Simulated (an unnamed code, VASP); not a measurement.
# One calculation of Si, two programs

Contents of POSCAR:

```
Si
1.0
    2.7183707177      0.0000000000      0.0000000000
   -1.3591853589      2.3541780984      0.0000000000
    0.0000000000      0.0000000000      4.6214548986
Si
2
Direct
    0.3333333333      0.6666666667      0.2500000000
    0.6666666667      0.3333333333      0.7500000000
```

File INCAR.step1:

```
  PREC = Accurate
  ENCUT = 520
  ISMEAR = 0
  SIGMA = 0.15
  LREAL = F
  LASPH = T
  NELM = 60
  NBANDS = 11
  GGA = PE
  ALGO = Normal
  EDIFF = 1E-4
  LWAVE = T
  LCHARG = F
```

Contents of INCAR.step2:

```
  PREC = Accurate
  ENCUT = 520
  EDIFF = 1E-6
  ISMEAR = 0
  SIGMA = 0.15
  LREAL = F
  LASPH = T
  NELM = 60
  ALGO = Normal
  ISIF = 2
  LWAVE = F
  LCHARG = F
  METAGGA = R2SCAN
  LMIXTAU = T
  NBANDS = 11
  ISTART = 1
```

The input KPOINTS:

```
Automatic mesh
0
Gamma
  24 24 14
```

Input for the unnamed code:

```yaml
crystal:
  lattice:
    - [2.7183707177, 0.0, 0.0]
    - [-1.3591853589, 2.3541780984, 0.0]
    - [0.0, 0.0, 4.6214548986]
  atoms:
    - { symbol: Si, position: [0.3333333333, 0.6666666667, 0.25] }
    - { symbol: Si, position: [0.6666666667, 0.3333333333, 0.75] }
basis:
  ecutwfc: 500
kpoints:
  mp_grid: { grid: [24, 24, 14] }
hamiltonian:
  xc: r2scan
scf:
  occupations: { method: gaussian, width: 0.15 }
output:
  forces: true
  stress: true
  eigenvalues: true
  write_density: true
  write_potential: true
  elf: true
  volumetric_format: npy
```

Change from the starting cell: strain +0.030 along x and y, +0.015 along z, atoms carried along.

Alike in both runs: task single point; functional r2SCAN; k mesh 24 × 24 × 14; occupations gaussian, width 0.15 eV; no spin polarisation.

```csv
,VASP,unnamed code
version,VASP 6.6.1,unnamed code
potentials or method,"VASP PAW PBE potentials, release 64 (Si)","scalar-relativistic, plane waves, PAW"
plane-wave cutoff (eV),520,500
valence electrons in the cell,8,8
```

|  | VASP | unnamed code | unnamed code less VASP |
| --- | --- | --- | --- |
| gap on the k mesh at the Fermi level (eV) | none | none | - |
| pressure (GPa) | -5.7 | -5.8 | -0.03 |
| traceless stress, the component that is largest in VASP (GPa) | 1.20 | 1.18 | -0.021 |

VASP's potentials were made for PBE, not for r2SCAN. A gap of «none» marks a metal or a gap that the smearing closes.

How long it took:

- unnamed code: 2.8 s of wall time on 2 threads of an AMD EPYC 9R45 (Zen 5), started by `dft run input.yaml --threads 2 --pin off --max-ram 5120MiB --backend cpu --events-out ev --progress --plain --runs-dir out`.

Each run was timed once on a host shared with other jobs, which can slow it. A run may also have computed things that aren't shown. The unnamed code was a development build.
